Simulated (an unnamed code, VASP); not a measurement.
## Si4PI: VASP beside the unnamed code

The input INCAR:

```
ALGO = Normal
EDIFF = 1E-6
ENCUT = 520
GGA = PE
ISIF = 2
ISMEAR = 0
LASPH = T
LCHARG = F
LREAL = F
LWAVE = F
NBANDS = 23
NELM = 80
PREC = Accurate
SIGMA = 0.1
```

KPOINTS

```
k-points
0
Gamma
  4 4 4
```

The input POSCAR:

```
Si4PI
1.0
    4.7318612600      0.0000000000      0.0000000000
    0.0000000000      4.7318612600      0.0000000000
    0.0000000000      0.0000000000      6.7526042400
Si P I
4 1 1
Direct
    0.5000000000      0.0000000000      0.7628759100
    0.0000000000      0.5000000000      0.2371240900
    0.5000000000      0.0000000000      0.2371240900
    0.0000000000      0.5000000000      0.7628759100
    0.0000000000      0.0000000000      0.0000000000
    0.5000000000      0.5000000000      0.5000000000
```

Input for the unnamed code:

```yaml
crystal:
  lattice:
    - [4.73186126, 0.0, 0.0]
    - [0.0, 4.73186126, 0.0]
    - [0.0, 0.0, 6.75260424]
  atoms:
    - { symbol: Si, position: [0.5, 0.0, 0.76287591] }
    - { symbol: Si, position: [0.0, 0.5, 0.23712409] }
    - { symbol: Si, position: [0.5, 0.0, 0.23712409] }
    - { symbol: Si, position: [0.0, 0.5, 0.76287591] }
    - { symbol: P, position: [0.0, 0.0, 0.0] }
    - { symbol: I, position: [0.5, 0.5, 0.5] }
basis:
  ecutwfc: 420
kpoints:
  mp_grid: { grid: [4, 4, 4] }
hamiltonian:
  xc: pbe
scf:
  occupations: { method: gaussian, width: 0.1 }
  lower_state_search: "off"
output:
  forces: true
  stress: true
  eigenvalues: true
```

Change from the starting cell: species swapped into the Na4TeSe type (P4/mmm, No. 123).

Alike in both runs: task single point; functional PBE; k mesh 4 × 4 × 4; occupations gaussian, width 0.1 eV; no spin polarisation.

```csv
,VASP,unnamed code
version,VASP 6.6.1,unnamed code
potentials or method,"VASP PAW PBE potentials, release 64 (Si, P, I)","scalar-relativistic, plane waves, PAW"
plane-wave cutoff (eV),520,420
valence electrons in the cell,28,38
```

|  | VASP | unnamed code | unnamed code less VASP |
| --- | --- | --- | --- |
| gap on the k mesh at the Fermi level (eV) | none | none | - |
| pressure (GPa) | -4.7 | -4.7 | +0.02 |
| traceless stress, the component that is largest in VASP (GPa) | -1.23 | -1.23 | 0.000 |
| rms of the force components (eV/Å) | 0.588 | 0.589 | +0.0014 |

Atom by atom the forces differ by 0.001 eV/Å (rms over components). A gap of «none» marks a metal or a gap that the smearing closes. The functional is the same, so the differences come from potentials, cutoffs and numerics. VASP's potentials hold 28 valence electrons a cell and the unnamed code's 38, so a difference there can come from the potentials and not from the codes.

Neither program's run includes spin-orbit coupling.

Cost of the runs:

- unnamed code: 9.8 s of wall time on 1 thread of an Arm Neoverse N1, started by `dft run input.yaml --threads 1 --pin off --max-ram 2560MiB --backend cpu --events-out ev --progress --plain --runs-dir out`.

Each time is that of a single run on a host shared with other jobs, which can slow it. A run may also have computed things that aren't shown. The unnamed code was a development build. These times show the scale of the cost.
